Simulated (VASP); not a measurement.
# In2Te2O (P6_3/mmc) in VASP: further runs

Runs on In2Te2O. Level: PBE. Tasks: single point.

Everything below comes from runs of VASP 6.6.1. Logs are shortened: lines on timing, memory, paths and dates and some standing lists are left out, and cuts for length are marked.

**1. The cell of the first run**

It takes space group P6_3/mmc (No. 194, hexagonal). Conventional cell: a = 4.627 Å, b = 4.627 Å, c = 13.240 Å, α = 90.00°, β = 90.00°, γ = 120.00°. In (site symmetry 3m) has 6 Te at 3.12 to 3.16 Å and 3 O at 3.16 Å and 4 In at 3.38 to 4.20 Å within 4.3 Å. Within 4.3 Å of Te (site symmetry -3m) lie 6 In at 3.12 Å and 2 Te at 3.31 Å and 6 O at 4.25 Å. Within 3.5 Å of Te (site symmetry -6m2) lie 3 O at 2.67 Å and 6 In at 3.16 Å and 2 Te at 3.31 Å. O (site symmetry -6m2) has 3 Te at 2.67 Å and 6 In at 3.16 Å within 3.5 Å.

The cell was generated, and may not be a known phase.

**2. Single point, PBE**

INCAR

```
SYSTEM = In2Te2O
ALGO     = Normal         ! electronic algorithm
EDIFF    = 1E-6           ! SCF threshold, eV
ENCUT    = 600            ! plane-wave cutoff, eV
GGA      = PE             ! functional
GGA_COMPAT= .False.      
ISIF     = 2              ! what is computed and relaxed
ISMEAR   = 0              ! smearing method
LASPH    = .True.         ! aspherical terms in the spheres
LCHARG   = .False.        ! write CHGCAR
LREAL    = .False.        ! projectors in reciprocal space
LWAVE    = .False.        ! write WAVECAR
NBANDS   = 55             ! bands
NELM     = 120            ! most SCF steps
PREC     = Accurate       ! precision mode
SIGMA    = 0.15           ! smearing width, eV
```

KPOINTS

```
k-points
0
Gamma
  3 3 1
  0 0 0
```

POSCAR

```
In2Te2O
1.0
    4.6266094841     -0.0000000027      0.0000000000
   -2.3133047397      4.0067613479      0.0000000000
    0.0000000000      0.0000000000     13.2401227763
In Te O
4 4 2
Direct
    0.3333333333      0.6666666667      0.1224171046
    0.6666666667      0.3333333333      0.6224171046
    0.6666666667      0.3333333333      0.8775828954
    0.3333333333      0.6666666667      0.3775828954
    0.0000000000      0.0000000000      0.0000000000
    0.0000000000      0.0000000000      0.5000000000
    0.0000000000      0.0000000000      0.2500000000
    0.0000000000      0.0000000000      0.7500000000
    0.3333333333      0.6666666667      0.7500000000
    0.6666666667      0.3333333333      0.2500000000
```

Potentials or basis: VASP PAW PBE potentials, release 64 (In_d, Te, O).

Run with:

```sh
$ cat potpaw_PBE.64/In_d/POTCAR potpaw_PBE.64/Te/POTCAR potpaw_PBE.64/O/POTCAR > POTCAR
$ mpirun -np 1 vasp_std > vasp.out
```

OUTCAR:

```text
SYSTEM = In2Te2O
   EDIFF = 1E-6
   ENCUT = 600
   GGA = PE
   ISIF = 2
   ISMEAR = 0
   LASPH = .True.
   LREAL = .False.
   NELM = 120
   PREC = Accurate

 ion  position               nearest neighbor table
   1  0.333  0.667  0.122-   5 3.12   5 3.12   5 3.12   7 3.16   7 3.16   7 3.16   4 3.38
   2  0.667  0.333  0.622-   6 3.12   6 3.12   6 3.12   8 3.16   8 3.16   8 3.16   3 3.38
   3  0.667  0.333  0.878-   5 3.12   5 3.12   5 3.12   8 3.16   8 3.16   8 3.16   2 3.38
   4  0.333  0.667  0.378-   6 3.12   6 3.12   6 3.12   7 3.16   7 3.16   7 3.16   1 3.38
   5  0.000  0.000  0.000-   1 3.12   3 3.12   1 3.12   3 3.12   3 3.12   1 3.12   7 3.31   8 3.31

   6  0.000  0.000  0.500-   2 3.12   4 3.12   4 3.12   2 3.12   2 3.12   4 3.12   7 3.31   8 3.31

   7  0.000  0.000  0.250-  10 2.67  10 2.67  10 2.67   1 3.16   4 3.16   1 3.16   4 3.16   1 3.16
                             4 3.16   5 3.31   6 3.31
   8  0.000  0.000  0.750-   9 2.67   9 2.67   9 2.67   2 3.16   3 3.16   3 3.16   2 3.16   3 3.16
                             2 3.16   5 3.31   6 3.31
   9  0.333  0.667  0.750-   8 2.67   8 2.67   8 2.67
  10  0.667  0.333  0.250-   7 2.67   7 2.67   7 2.67

  LATTYP: Found a hexagonal cell.
 ALAT       =     4.6266094841
 C/A-ratio  =     2.8617333756

  Lattice vectors:

 A1 = (   4.6266094841,  -0.0000000027,   0.0000000000)
 A2 = (  -2.3133047397,   4.0067613479,   0.0000000000)
 A3 = (   0.0000000000,   0.0000000000,  13.2401227763)

Analysis of symmetry for initial positions (statically):
=====================================================================
 Subroutine PRICEL returns:
 Original cell was already a primitive cell.

 Routine SETGRP: Setting up the symmetry group for a
 hexagonal supercell.

 Subroutine GETGRP returns: Found 24 space group operations
 (whereof 12 operations were pure point group operations)
 out of a pool of 24 trial point group operations.

The static configuration has the point symmetry D_3d.
 The point group associated with its full space group is D_6h.

Analysis of symmetry for dynamics (positions and initial velocities):
=====================================================================
 Subroutine PRICEL returns:
 Original cell was already a primitive cell.

 Routine SETGRP: Setting up the symmetry group for a
 hexagonal supercell.

 Subroutine GETGRP returns: Found 24 space group operations
 (whereof 12 operations were pure point group operations)
 out of a pool of 24 trial point group operations.

The dynamic configuration has the point symmetry D_3d.
 The point group associated with its full space group is D_6h.

 Subroutine INISYM returns: Found 24 space group operations
 (whereof 12 operations are pure point group operations),
 and found     1 'primitive' translations

----------------------------------------------------------------------------------------

                                     Primitive cell

  volume of cell :     245.4417

  direct lattice vectors                    reciprocal lattice vectors
     4.626609484 -0.000000003  0.000000000     0.216141000  0.124789064  0.000000000
    -2.313304740  4.006761348  0.000000000     0.000000000  0.249578129  0.000000000
     0.000000000  0.000000000 13.240122776     0.000000000  0.000000000  0.075528001

  length of vectors
     4.626609484  4.626609484 13.240122776     0.249578129  0.249578129  0.075528001

  position of ions in fractional coordinates (direct lattice)
     0.333333333  0.666666667  0.122417105
     0.666666667  0.333333333  0.622417105
     0.666666667  0.333333333  0.877582895
     0.333333333  0.666666667  0.377582895
     0.000000000  0.000000000  0.000000000
     0.000000000  0.000000000  0.500000000
     0.000000000  0.000000000  0.250000000
     0.000000000  0.000000000  0.750000000
     0.333333333  0.666666667  0.750000000
     0.666666667  0.333333333  0.250000000

  ion indices of the primitive-cell ions
   primitive index   ion index
                 1           1
                 2           2
                 3           3
                 4           4
                 5           5
                 6           6
                 7           7
                 8           8
                 9           9
                10          10

----------------------------------------------------------------------------------------

 KPOINTS: k-points

Automatic generation of k-mesh.
 Grid dimensions read from file:
 generate k-points for:    3    3    1

 Generating k-lattice:

  Cartesian coordinates                     Fractional coordinates (reciprocal lattice)
     0.072047000  0.041596355  0.000000000     0.333333333  0.000000000  0.000000000
     0.000000000  0.083192710  0.000000000     0.000000000  0.333333333  0.000000000
     0.000000000  0.000000000  0.075528001     0.000000000  0.000000000  1.000000000

  Length of vectors
     0.083192710  0.083192710  0.075528001

  Shift w.r.t. Gamma in fractional coordinates (k-lattice)
     0.000000000  0.000000000  0.000000000

 Subroutine IBZKPT returns following result:
 ===========================================

 Found      3 irreducible k-points:

 Following reciprocal coordinates:
            Coordinates               Weight
  0.000000  0.000000  0.000000      1.000000
  0.333333  0.000000  0.000000      6.000000
  0.333333  0.333333  0.000000      2.000000
   k-points           NKPTS =      3   k-points in BZ     NKDIM =      3   number of bands    NBANDS=     55
   number of dos      NEDOS =    301   number of ions     NIONS =     10
   total plane-waves  NPLWV = 172800
   dimension x,y,z NGX =    40 NGY =   40 NGZ =  108
   dimension x,y,z NGXF=    80 NGYF=   80 NGZF=  216
   ions per type =               4   4   2
   NGX,Y,Z   is equivalent  to a cutoff of  14.37, 14.37, 13.56 a.u.
   NGXF,Y,Z  is equivalent  to a cutoff of  28.75, 28.75, 27.12 a.u.
 SYSTEM =  In2Te2O
   PREC   = accura    normal or accurate (medium, high low for compatibility)
   ISTART =      0    job   : 0-new  1-cont  2-samecut
   ICHARG =      2    charge: 1-file 2-atom 10-const
   ISPIN  =      1    spin polarized calculation?
   LNONCOLLINEAR =      F non collinear calculations
   LSORBIT =      F    spin-orbit coupling
   LASPH  =      T    aspherical Exc in radial PAW
   ENCUT  =  600.0 eV  44.10 Ry    6.64 a.u.   9.24  9.24 26.44*2*pi/ulx,y,z
   NELM   =    120;   NELMIN=  2; NELMDL= -5     # of ELM steps
   EDIFF  = 0.1E-05   stopping-criterion for ELM
   LREAL  =      F    real-space projection
   EDIFFG = 0.1E-04   stopping-criterion for IOM
   NSW    =      0    number of steps for IOM
   IBRION =     -1    ionic relax: 0-MD 1-quasi-New 2-CG
   NFREE  =      0    steps in history (QN), initial steepest desc. (CG)
   ISIF   =      2    stress and relaxation
   ISYM   =      2    0-nonsym 1-usesym 2-fastsym
   POTIM  = 0.5000    time-step for ionic-motion
   TEBEG  =    0.0;   TEEND  =   0.0 temperature during run
   PSTRESS=    0.0 pullay stress
   NELECT =      88.0000    total number of electrons
   NUPDOWN=      -1.0000    fix difference up-down
   EMIN   =  10.00;   EMAX   =-10.00  energy-range for DOS
   EFERMI =   0.00;   METHOD = LEGACY
   ISMEAR =     0;   SIGMA  =   0.15  broadening in eV -4-tet -1-fermi 0-gaus
   EFERMI_NEDOS =   21; number of points for ismear=-14 and -15
   IALGO  =     38    algorithm
   IMIX   =      4    mixing-type and parameters
     AMIX     =   0.40;   BMIX     =  1.00
     AMIX_MAG =   1.60;   BMIX_MAG =  1.00
  volume/ion in A,a.u.               =      24.54       165.63
  Fermi-wavevector in a.u.,A,eV,Ry     =   1.163018  2.197785 18.403375  1.352610
  Thomas-Fermi vector in A             =   2.299572
   LORBIT       =      0    0 simple, 1 ext, 2 COOP (PROOUT), +10 PAW based schemes
   GGA     = PE    functional components
   LHFCALC =     F    Hartree Fock is set to
   AEXX    =    0.0000 exact exchange contribution
   IVDW    =     0    specifies the selected vdW correction
   LEPSILON=     F    determine dielectric tensor
   LRPA    =     F    only Hartree local field effects (RPA)
 non-spin polarized calculation
 Gauss-broadening in eV      SIGMA  =   0.15
  energy-cutoff  :      600.00
  volume of cell :      245.44
 maximum number of plane-waves:      8212
 NGX is ok and might be reduce to    40

 number of electron      88.0000000 magnetization

 Free energy of the ion-electron system (eV)
  ---------------------------------------------------
  ext. energy  EPLUGINS =         0.00000000
  ---------------------------------------------------
  free energy    TOTEN  =       -33.38813031 eV

  energy without entropy =      -33.31048141  energy(sigma->0) =      -33.34930586

 E-fermi :   6.8351     XC(G=0):  -9.8892

 val. band max:        6.6758638531   @ k =   0.3333   0.0000   0.0000
 cond. band min:       6.8695505367   @ k =   0.3333   0.0000   0.0000
 fundamental gap:      0.1936866837
 Fermi energy:         6.8350735658

 k-point     1 :       0.0000    0.0000    0.0000
  band No.  band energies     occupation
      1      -9.9245      2.00000
      2      -9.9179      2.00000
      3      -7.8358      2.00000
      4      -7.8306      2.00000
      5      -7.8199      2.00000
      6      -7.8199      2.00000
[... 47 lines left out ...]
     54      10.3648      0.00000
     55      11.1662      0.00000

 k-point     2 :       0.3333    0.0000    0.0000
  band No.  band energies     occupation
      1      -9.7815      2.00000
      2      -9.7801      2.00000
      3      -7.8699      2.00000
      4      -7.8570      2.00000
      5      -7.8449      2.00000
      6      -7.8420      2.00000
[... 47 lines left out ...]
     54      11.0772      0.00000
     55      11.1403      0.00000

 k-point     3 :       0.3333    0.3333    0.0000
  band No.  band energies     occupation
      1      -9.7076      2.00000
      2      -9.7076      2.00000
      3      -7.9080      2.00000
      4      -7.8806      2.00000
      5      -7.8779      2.00000
      6      -7.8635      2.00000
[... 47 lines left out ...]
     54      11.1084      0.00000
     55      11.1084      0.00000

------------------------ aborting loop because EDIFF is reached ----------------------------------------

  FORCE on cell =-STRESS in cart. coord.  units (eV):
  Direction    XX          YY          ZZ          XY          YZ          ZX
  --------------------------------------------------------------------------------------
  -------------------------------------------------------------------------------------
  Total       -0.1867005     -0.1867005      0.1988118     -0.0000000      0.0000000     -0.0000000
  in kB       -1.2187304     -1.2187304      1.2977902     -0.0000000      0.0000000     -0.0000000
  external PRESSURE =      -0.3798902 kB  Pullay stress =       0.0000000 kB

 VOLUME and BASIS-vectors are now :
 -----------------------------------------------------------------------------
  energy-cutoff  :      600.00
  volume of cell :      245.44
      direct lattice vectors                 reciprocal lattice vectors
     4.626609484 -0.000000003  0.000000000     0.216141000  0.124789064  0.000000000
    -2.313304740  4.006761348  0.000000000     0.000000000  0.249578129  0.000000000
     0.000000000  0.000000000 13.240122776     0.000000000  0.000000000  0.075528001

 POSITION                                       TOTAL-FORCE (eV/Angst)
 -----------------------------------------------------------------------------------
      0.00000      2.67117      1.62082        -0.000000     -0.000000      0.009823
      2.31330      1.33559      8.24088        -0.000000      0.000000      0.009823
      2.31330      1.33559     11.61931         0.000000      0.000000     -0.009823
      0.00000      2.67117      4.99924         0.000000     -0.000000     -0.009823
      0.00000      0.00000      0.00000        -0.000000     -0.000000     -0.000000
      0.00000      0.00000      6.62006        -0.000000     -0.000000     -0.000000
      0.00000      0.00000      3.31003        -0.000000     -0.000000     -0.000000
      0.00000      0.00000      9.93009        -0.000000     -0.000000     -0.000000
      0.00000      2.67117      9.93009         0.000000     -0.000000     -0.000000
      2.31330      1.33559      3.31003        -0.000000      0.000000     -0.000000
 -----------------------------------------------------------------------------------
    total drift:                               -0.000000      0.000000     -0.000000

  FREE ENERGIE OF THE ION-ELECTRON SYSTEM (eV)
  ---------------------------------------------------
  free  energy   TOTEN  =       -33.3881303066 eV

  energy  without entropy=      -33.3104814143  energy(sigma->0) =      -33.34930586
```

Run time: 2.4 min. Hardware: 1 thread of Intel Xeon (Emerald Rapids), shared host; peak memory 0.44 GiB.

What came out:

```yaml
Free_energy: -33.3881 eV
Pressure: 0.0 GPa
Largest_force: 0.010 eV/Å
Band_gap_on_the_k_mesh: zero (bands 44 and 45 overlap by 0.93 eV)
```

Forces on the atoms (eV/Å):
```
In   0.000  0.000  0.010
In   0.000  0.000  0.010
In   0.000  0.000 -0.010
In   0.000  0.000 -0.010
Te   0.000  0.000  0.000
Te   0.000  0.000  0.000
Te   0.000  0.000  0.000
Te   0.000  0.000  0.000
O    0.000  0.000  0.000
O    0.000  0.000  0.000
```

Levels at points of the mesh, in eV from the Fermi level:
```csv
k point,band 42,band 43,band 44,band 45,band 46,band 47,band 48,band 49
"(0.00, 0.00, 0.00)",-1.28,-1.24,-0.80,-0.56,-0.56,0.10,1.11,1.16
```

Caveat: the k points lie up to 0.52 Å⁻¹ apart, too coarse for converged energies and pressures of a metal; spin-orbit coupling is left out, which moves the levels of the heavy elements.

(Continued in part 2 of 2.)

The gap in the log of VASP goes by the Fermi energy; the results here count the filled bands.